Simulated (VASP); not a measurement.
# Si4S (P3m1) in VASP: single point with PBE

Aim: the single point of Si4S with PBE.

Everything below comes from runs of VASP 6.6.1. Logs are shortened: lines on timing, memory, paths and dates and some standing lists are left out, and cuts for length are marked.

## (1) The cell of the first run

It takes space group P3m1 (No. 156, trigonal). Conventional cell: a = 5.628 Å, b = 5.628 Å, c = 7.186 Å, α = 90.00°, β = 90.00°, γ = 120.00°. Si (site symmetry m) has 7 Si at 2.42 to 2.90 Å and 2 S at 3.22 Å within 3.3 Å. Si (site symmetry m) has 3 S at 2.27 to 2.94 Å and 3 Si at 2.39 to 2.42 Å within 3.0 Å. Si (site symmetry 3m) has 1 S at 2.20 Å and 1 Si at 2.72 Å within 2.9 Å. Within 3.0 Å of Si (site symmetry 3m) lie 1 S at 2.26 Å and 7 Si at 2.72 to 2.90 Å. S (site symmetry 3m) has 3 Si at 2.27 Å within 3.0 Å. Within 3.0 Å of S (site symmetry 3m) lie 8 Si at 2.20 to 2.94 Å.

The cell was generated, and may not be a known phase.

## (2) Single point, PBE

File INCAR:

```
ALGO = Normal
EDIFF = 1E-6
ENCUT = 500
GGA = PE
GGA_COMPAT = F
ISIF = 2
ISMEAR = 0
LASPH = T
LCHARG = F
LREAL = F
LWAVE = F
NBANDS = 33
NELM = 120
PREC = Accurate
SIGMA = 0.2
```

File KPOINTS:

```
k-points
0
Gamma
  3 3 3
```

File POSCAR:

```
Si4S
1.0
    5.6279523819      0.0000000000      0.0000000000
   -2.8139761909      4.8739497340      0.0000000000
    0.0000000000      0.0000000000      7.1857707569
Si S
8 2
Direct
    0.8371138567      0.1628861433      1.0405745731
    0.8371138567      0.6742277133      1.0405745731
    0.3257722867      0.1628861433      1.0405745731
    0.8583272361      0.1416727639      0.7056431470
    0.8583272361      0.7166544722      0.7056431470
    0.2833455278      0.1416727639      0.7056431470
    0.3333333333      0.6666666667      0.5151855867
    0.3333333333      0.6666666667      0.1361626504
    0.6666666667      0.3333333333      0.5269210530
    0.3333333333      0.6666666667      0.8213896795
```

Potentials or basis: VASP PAW PBE potentials, release 64 (Si, S).

Run with:

```console
$ cat potpaw_PBE.64/Si/POTCAR potpaw_PBE.64/S/POTCAR > POTCAR
$ mpirun -np 1 vasp_std > vasp.out
```

OUTCAR:

```text
EDIFF = 1E-6
   ENCUT = 500
   GGA = PE
   ISIF = 2
   ISMEAR = 0
   LASPH = T
   LREAL = F
   NELM = 120
   PREC = Accurate

 ion  position               nearest neighbor table
   1  0.837  0.163  0.041-   4 2.42   2 2.75   3 2.75   2 2.88   3 2.88   8 2.90   8 2.90
   2  0.837  0.674  0.041-   5 2.42   1 2.75   3 2.75   1 2.88   3 2.88   8 2.90   8 2.90
   3  0.326  0.163  0.041-   6 2.42   1 2.75   2 2.75   1 2.88   2 2.88   8 2.90   8 2.90
   4  0.858  0.142  0.706-   9 2.27   5 2.39   6 2.39   1 2.42  10 2.94  10 2.94   7 3.14   7 3.14

   5  0.858  0.717  0.706-   9 2.27   4 2.39   6 2.39   2 2.42  10 2.94  10 2.94   7 3.14   7 3.14

   6  0.283  0.142  0.706-   9 2.27   4 2.39   5 2.39   3 2.42  10 2.94  10 2.94   7 3.14   7 3.14

   7  0.333  0.667  0.515-  10 2.20   8 2.72   6 3.14   5 3.14   4 3.14   4 3.14   6 3.14   5 3.14

   8  0.333  0.667  0.136-  10 2.26   7 2.72   3 2.90   2 2.90   1 2.90   1 2.90   3 2.90   2 2.90

   9  0.667  0.333  0.527-   4 2.27   5 2.27   6 2.27
  10  0.333  0.667  0.821-   7 2.20   8 2.26   6 2.94   5 2.94   4 2.94   4 2.94   6 2.94   5 2.94

  LATTYP: Found a hexagonal cell.
 ALAT       =     5.6279523819
 C/A-ratio  =     1.2768002053

  Lattice vectors:

 A1 = (   5.6279523819,   0.0000000000,   0.0000000000)
 A2 = (  -2.8139761909,   4.8739497340,   0.0000000000)
 A3 = (   0.0000000000,   0.0000000000,   7.1857707569)

Analysis of symmetry for initial positions (statically):
=====================================================================
 Subroutine PRICEL returns:
 Original cell was already a primitive cell.

 Routine SETGRP: Setting up the symmetry group for a
 hexagonal supercell.

 Subroutine GETGRP returns: Found  6 space group operations
 (whereof  6 operations were pure point group operations)
 out of a pool of 24 trial point group operations.

The static configuration has the point symmetry C_3v.

Analysis of symmetry for dynamics (positions and initial velocities):
=====================================================================
 Subroutine PRICEL returns:
 Original cell was already a primitive cell.

 Routine SETGRP: Setting up the symmetry group for a
 hexagonal supercell.

 Subroutine GETGRP returns: Found  6 space group operations
 (whereof  6 operations were pure point group operations)
 out of a pool of 24 trial point group operations.

The dynamic configuration has the point symmetry C_3v.

 Subroutine INISYM returns: Found  6 space group operations
 (whereof  6 operations are pure point group operations),
 and found     1 'primitive' translations

----------------------------------------------------------------------------------------

                                     Primitive cell

  volume of cell :     197.1083

  direct lattice vectors                    reciprocal lattice vectors
     5.627952382  0.000000000  0.000000000     0.177684517  0.102586204  0.000000000
    -2.813976191  4.873949734  0.000000000     0.000000000  0.205172407  0.000000000
     0.000000000  0.000000000  7.185770757     0.000000000  0.000000000  0.139163916

  length of vectors
     5.627952382  5.627952382  7.185770757     0.205172407  0.205172407  0.139163916

  position of ions in fractional coordinates (direct lattice)
     0.837113857  0.162886143  0.040574573
     0.837113857  0.674227713  0.040574573
     0.325772287  0.162886143  0.040574573
     0.858327236  0.141672764  0.705643147
     0.858327236  0.716654472  0.705643147
     0.283345528  0.141672764  0.705643147
     0.333333333  0.666666667  0.515185587
     0.333333333  0.666666667  0.136162650
     0.666666667  0.333333333  0.526921053
     0.333333333  0.666666667  0.821389680

  ion indices of the primitive-cell ions
   primitive index   ion index
                 1           1
                 2           2
                 3           3
                 4           4
                 5           5
                 6           6
                 7           7
                 8           8
                 9           9
                10          10

----------------------------------------------------------------------------------------

 KPOINTS: k-points

Automatic generation of k-mesh.
 Grid dimensions read from file:
 generate k-points for:    3    3    3

 Generating k-lattice:

  Cartesian coordinates                     Fractional coordinates (reciprocal lattice)
     0.059228172  0.034195401  0.000000000     0.333333333 -0.000000000  0.000000000
     0.000000000  0.068390802  0.000000000     0.000000000  0.333333333  0.000000000
     0.000000000  0.000000000  0.046387972     0.000000000  0.000000000  0.333333333

  Length of vectors
     0.068390802  0.068390802  0.046387972

  Shift w.r.t. Gamma in fractional coordinates (k-lattice)
     0.000000000  0.000000000  0.000000000

 Subroutine IBZKPT returns following result:
 ===========================================

 Found      7 irreducible k-points:

 Following reciprocal coordinates:
            Coordinates               Weight
  0.000000  0.000000  0.000000      1.000000
  0.333333  0.000000  0.000000      6.000000
  0.333333  0.333333  0.000000      2.000000
  0.000000  0.000000  0.333333      2.000000
  0.333333  0.000000  0.333333      6.000000
  0.000000  0.333333  0.333333      6.000000
  0.333333  0.333333  0.333333      4.000000
   k-points           NKPTS =      7   k-points in BZ     NKDIM =      7   number of bands    NBANDS=     33
   number of dos      NEDOS =    301   number of ions     NIONS =     10
   total plane-waves  NPLWV =  95256
   dimension x,y,z NGX =    42 NGY =   42 NGZ =   54
   dimension x,y,z NGXF=    84 NGYF=   84 NGZF=  108
   ions per type =               8   2
   NGX,Y,Z   is equivalent  to a cutoff of  12.41, 12.41, 12.49 a.u.
   NGXF,Y,Z  is equivalent  to a cutoff of  24.81, 24.81, 24.99 a.u.
 SYSTEM =  unknown system
   PREC   = accura    normal or accurate (medium, high low for compatibility)
   ISTART =      0    job   : 0-new  1-cont  2-samecut
   ICHARG =      2    charge: 1-file 2-atom 10-const
   ISPIN  =      1    spin polarized calculation?
   LNONCOLLINEAR =      F non collinear calculations
   LSORBIT =      F    spin-orbit coupling
   LASPH  =      T    aspherical Exc in radial PAW
   ENCUT  =  500.0 eV  36.75 Ry    6.06 a.u.  10.26 10.26 13.10*2*pi/ulx,y,z
   NELM   =    120;   NELMIN=  2; NELMDL= -5     # of ELM steps
   EDIFF  = 0.1E-05   stopping-criterion for ELM
   LREAL  =      F    real-space projection
   EDIFFG = 0.1E-04   stopping-criterion for IOM
   NSW    =      0    number of steps for IOM
   IBRION =     -1    ionic relax: 0-MD 1-quasi-New 2-CG
   NFREE  =      0    steps in history (QN), initial steepest desc. (CG)
   ISIF   =      2    stress and relaxation
   ISYM   =      2    0-nonsym 1-usesym 2-fastsym
   POTIM  = 0.5000    time-step for ionic-motion
   TEBEG  =    0.0;   TEEND  =   0.0 temperature during run
   PSTRESS=    0.0 pullay stress
   NELECT =      44.0000    total number of electrons
   NUPDOWN=      -1.0000    fix difference up-down
   EMIN   =  10.00;   EMAX   =-10.00  energy-range for DOS
   EFERMI =   0.00;   METHOD = LEGACY
   ISMEAR =     0;   SIGMA  =   0.20  broadening in eV -4-tet -1-fermi 0-gaus
   EFERMI_NEDOS =   21; number of points for ismear=-14 and -15
   IALGO  =     38    algorithm
   IMIX   =      4    mixing-type and parameters
     AMIX     =   0.40;   BMIX     =  1.00
     AMIX_MAG =   1.60;   BMIX_MAG =  1.00
  volume/ion in A,a.u.               =      19.71       133.02
  Fermi-wavevector in a.u.,A,eV,Ry     =   0.993095  1.876677 13.418578  0.986238
  Thomas-Fermi vector in A             =   2.124953
   LORBIT       =      0    0 simple, 1 ext, 2 COOP (PROOUT), +10 PAW based schemes
   GGA     = PE    functional components
   LHFCALC =     F    Hartree Fock is set to
   AEXX    =    0.0000 exact exchange contribution
   IVDW    =     0    specifies the selected vdW correction
   LEPSILON=     F    determine dielectric tensor
   LRPA    =     F    only Hartree local field effects (RPA)
 non-spin polarized calculation
 Gauss-broadening in eV      SIGMA  =   0.20
  energy-cutoff  :      500.00
  volume of cell :      197.11
 maximum number of plane-waves:      5014
 NGX is ok and might be reduce to    42

 number of electron      44.0000002 magnetization

 Free energy of the ion-electron system (eV)
  ---------------------------------------------------
  ext. energy  EPLUGINS =         0.00000000
  ---------------------------------------------------
  free energy    TOTEN  =       -45.59337645 eV

  energy without entropy =      -45.53075933  energy(sigma->0) =      -45.56206789

 E-fermi :   6.3318     XC(G=0):  -9.6020

 val. band max:        6.3095454949   @ k =   0.3333   0.0000   0.0000
 cond. band min:       6.3610949664   @ k =   0.0000   0.0000   0.0000
 fundamental gap:      0.0515494715
 Fermi energy:         6.3318249497

 k-point     1 :       0.0000    0.0000    0.0000
  band No.  band energies     occupation
      1      -9.4065      2.00000
      2      -8.0681      2.00000
      3      -4.4052      2.00000
      4      -3.6485      2.00000
      5      -1.7050      2.00000
      6      -1.7050      2.00000
[... 25 lines left out ...]
     32      10.9890      0.00000
     33      10.9943      0.00000

 k-point     2 :       0.3333    0.0000    0.0000
  band No.  band energies     occupation
      1      -9.1684      2.00000
      2      -8.1658      2.00000
      3      -4.8642      2.00000
      4      -3.5838      2.00000
      5      -2.3434      2.00000
      6      -2.3346      2.00000
[... 25 lines left out ...]
     32       9.6450      0.00000
     33       9.9818      0.00000
[... 142 lines left out ...]
     32       9.5334      0.00000
     33       9.9447      0.00000

 k-point     7 :       0.3333    0.3333    0.3333
  band No.  band energies     occupation
      1      -9.0181      2.00000
      2      -8.2090      2.00000
      3      -5.1897      2.00000
      4      -3.4892      2.00000
      5      -3.2150      2.00000
      6      -2.2892      2.00000
[... 25 lines left out ...]
     32       9.5807      0.00000
     33       9.8214      0.00000

------------------------ aborting loop because EDIFF is reached ----------------------------------------

  FORCE on cell =-STRESS in cart. coord.  units (eV):
  Direction    XX          YY          ZZ          XY          YZ          ZX
  --------------------------------------------------------------------------------------
  -------------------------------------------------------------------------------------
  Total       -0.1332946     -0.1332946     -0.1916762     -0.0000000     -0.0000000      0.0000000
  in kB       -1.0834732     -1.0834732     -1.5580230     -0.0000000     -0.0000000      0.0000000
  external PRESSURE =      -1.2416564 kB  Pullay stress =       0.0000000 kB

 VOLUME and BASIS-vectors are now :
 -----------------------------------------------------------------------------
  energy-cutoff  :      500.00
  volume of cell :      197.11
      direct lattice vectors                 reciprocal lattice vectors
     5.627952382  0.000000000  0.000000000     0.177684517  0.102586204  0.000000000
    -2.813976191  4.873949734  0.000000000     0.000000000  0.205172407  0.000000000
     0.000000000  0.000000000  7.185770757     0.000000000  0.000000000  0.139163916

 POSITION                                       TOTAL-FORCE (eV/Angst)
 -----------------------------------------------------------------------------------
      4.25288      0.79390      0.29156        -0.021373      0.012340     -0.010403
      2.81398      3.28615      0.29156        -0.000000     -0.024679     -0.010403
      1.37507      0.79390      0.29156         0.021373      0.012340     -0.010403
      4.43196      0.69051      5.07059        -0.032531      0.018782      0.000298
      2.81398      3.49294      5.07059        -0.000000     -0.037563      0.000298
      1.19599      0.69051      5.07059         0.032531      0.018782      0.000298
     -0.00000      3.24930      3.70201        -0.000000      0.000000      0.030069
     -0.00000      3.24930      0.97843        -0.000000      0.000000     -0.023258
      2.81398      1.62465      3.78633        -0.000000      0.000000      0.066586
     -0.00000      3.24930      5.90232        -0.000000      0.000000     -0.043083
 -----------------------------------------------------------------------------------
    total drift:                                0.000000     -0.000000      0.000042

  FREE ENERGIE OF THE ION-ELECTRON SYSTEM (eV)
  ---------------------------------------------------
  free  energy   TOTEN  =       -45.5933764518 eV

  energy  without entropy=      -45.5307593302  energy(sigma->0) =      -45.56206789
```

Wall time 68 s (1 thread of Intel Xeon (Emerald Rapids), shared host); peak memory 0.29 GiB.

What came out:

- Free energy: -45.5934 eV
- Pressure: -0.1 GPa
- Largest force: 0.067 eV/Å
- Band gap on the k mesh: zero (bands 22 and 23 overlap by 0.51 eV)

Forces on the atoms (eV/Å):
```
Si  -0.021  0.012 -0.010
Si   0.000 -0.025 -0.010
Si   0.021  0.012 -0.010
Si  -0.033  0.019  0.000
Si   0.000 -0.038  0.000
Si   0.033  0.019  0.000
Si   0.000  0.000  0.030
Si   0.000  0.000 -0.023
S    0.000  0.000  0.067
S    0.000  0.000 -0.043
```

Levels at points of the mesh, in eV from the Fermi level:
```csv
k point,band 20,band 21,band 22,band 23,band 24,band 25
"(0.00, 0.00, 0.00)",-1.57,-1.06,-1.06,0.03,1.07,1.34
```

Caveat: the k points lie up to 0.43 Å⁻¹ apart, too coarse for converged energies and pressures of a metal.

The gap in the log of VASP goes by the Fermi energy; the results here count the filled bands.